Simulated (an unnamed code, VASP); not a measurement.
# Al2O3: VASP beside the unnamed code

File POSCAR:

```
Al2O3
1.0
    3.1070448630      0.0000000000      0.0000000000
   -1.5535224315      2.6907797820      0.0000000000
    0.0000000000      0.0000000000      8.0461710804
Al O
2 3
Direct
    0.0000000000      0.0000000000      0.1499923300
    0.0000000000      0.0000000000      0.8500076700
    0.3333333333      0.6666666667      0.2223169200
    0.6666666667      0.3333333333      0.0000000000
    0.3333333333      0.6666666667      0.7776830800
```

The input INCAR.step1:

```
PREC = Accurate
ENCUT = 520
ISMEAR = 0
SIGMA = 0.05
LREAL = False
LASPH = True
NELM = 100
NBANDS = 20
GGA = PE
ALGO = Normal
EDIFF = 1E-4
LWAVE = True
LCHARG = False
```

File INCAR.step2:

```
PREC = Accurate
ENCUT = 520
EDIFF = 1E-6
ISMEAR = 0
SIGMA = 0.05
LREAL = False
LASPH = True
NELM = 100
ALGO = Normal
ISIF = 2
LWAVE = False
LCHARG = False
METAGGA = R2SCAN
LMIXTAU = True
NBANDS = 20
ISTART = 1
```

Contents of KPOINTS:

```
Automatic mesh
0
Gamma
  12 12 4
```

Input for the unnamed code:

```yaml
crystal:
  lattice:
    - [3.107044863, 0.0, 0.0]
    - [-1.5535224315, 2.690779782, 0.0]
    - [0.0, 0.0, 8.0461710804]
  atoms:
    - { symbol: Al, position: [0.0, 0.0, 0.14999233] }
    - { symbol: Al, position: [0.0, 0.0, 0.85000767] }
    - { symbol: O, position: [0.3333333333, 0.6666666667, 0.22231692] }
    - { symbol: O, position: [0.6666666667, 0.3333333333, 0.0] }
    - { symbol: O, position: [0.3333333333, 0.6666666667, 0.77768308] }
basis:
  ecutwfc: 500
kpoints:
  mp_grid: { grid: [12, 12, 4] }
hamiltonian:
  xc: r2scan
scf:
  occupations: { method: gaussian, width: 0.05 }
output:
  forces: true
  stress: true
  eigenvalues: true
```

Alike in both runs: task single point; functional r2SCAN; k mesh 12 × 12 × 4; occupations gaussian, width 0.05 eV; no spin polarisation.

```csv
,VASP,unnamed code
version,VASP 6.6.1,unnamed code
potentials or method,"VASP PAW PBE potentials, release 64 (Al, O)","scalar-relativistic, plane waves, PAW"
plane-wave cutoff (eV),520,500
valence electrons in the cell,24,24
```

```csv
,VASP,unnamed code,unnamed code less VASP
gap on the k mesh at the Fermi level (eV),3.01,3.05,+0.035
least direct gap on the mesh (eV),3.31,3.34,+0.029
pressure (GPa),-12.9,-12.6,+0.31
"traceless stress, the component that is largest in VASP (GPa)",34.10,34.22,+0.126
rms of the force components (eV/Å),1.331,1.332,+0.0012
```

VASP's potentials were made for PBE, not for r2SCAN. Atom by atom the forces differ by 0.011 eV/Å (rms over components).

Cost of the runs:

|  | VASP | unnamed code |
| --- | --- | --- |
| wall time | not given | 16 s |
| run on | 1 core | 1 thread |
| processor | Intel Xeon 8259CL | virtual AMD Turin (Zen 5) |
| launch command | `mpirun -np 1 vasp_std > vasp.out` | `dft run input.yaml --threads 1 --pin off --max-ram 2560MiB --backend cpu --events-out ev --progress --plain --runs-dir out` |

Each run was timed once on a shared host, so it is rough. A time includes anything else that the run computed. The unnamed code was a development build. These times show the scale of the cost.
